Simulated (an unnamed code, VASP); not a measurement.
## KSiRu: VASP beside the unnamed code

```
CELL_PARAMETERS angstrom
4.55221 0.00000 0.00000
0.00000 4.55221 0.00000
0.00000 0.00000 28.68315
ATOMIC_POSITIONS crystal
K 0.00000 0.00000 0.29255
Si 0.50000 0.50000 0.33841
Ru 0.50000 0.50000 0.26538
```

Alike in both runs: functional PBE; k mesh 10 × 10 × 1; occupations gaussian, width 0.1 eV; no spin polarisation.

The unnamed code relaxed the structure, and its values are those at the end. VASP's run is a single point on that final structure, the one shown.

|  | VASP | unnamed code |
| --- | --- | --- |
| version | VASP 6.6.1 | unnamed code |
| potentials or method | VASP PAW PBE potentials, release 64 (K_sv, Si, Ru_sv) | scalar-relativistic, plane waves, PAW |
| plane-wave cutoff (eV) | 420 | 420 |
| valence electrons in the cell | 29 | 29 |

```tsv
	VASP	unnamed code	unnamed code less VASP
gap on the k mesh at the Fermi level (eV)	none	none	-
rms of the force components (eV/Å)	0.013	0.000	-0.0127
```

A gap of «none» marks a metal or a gap that the smearing closes. The unnamed code's warnings: xc potential rough in thin density.

Run times:

- unnamed code: 136 s of wall time on 1 thread of an Arm Neoverse V1, started by `dft run input.yaml --threads 1 --pin off --max-ram 2048MiB --backend cpu --events-out ev --progress --plain --runs-dir out`.

Each time is that of a single run on a host shared with other jobs, which can slow it. The unnamed code's time covers its whole relaxation, of 5 steps. The unnamed code was a development build. These times show the scale of the cost.
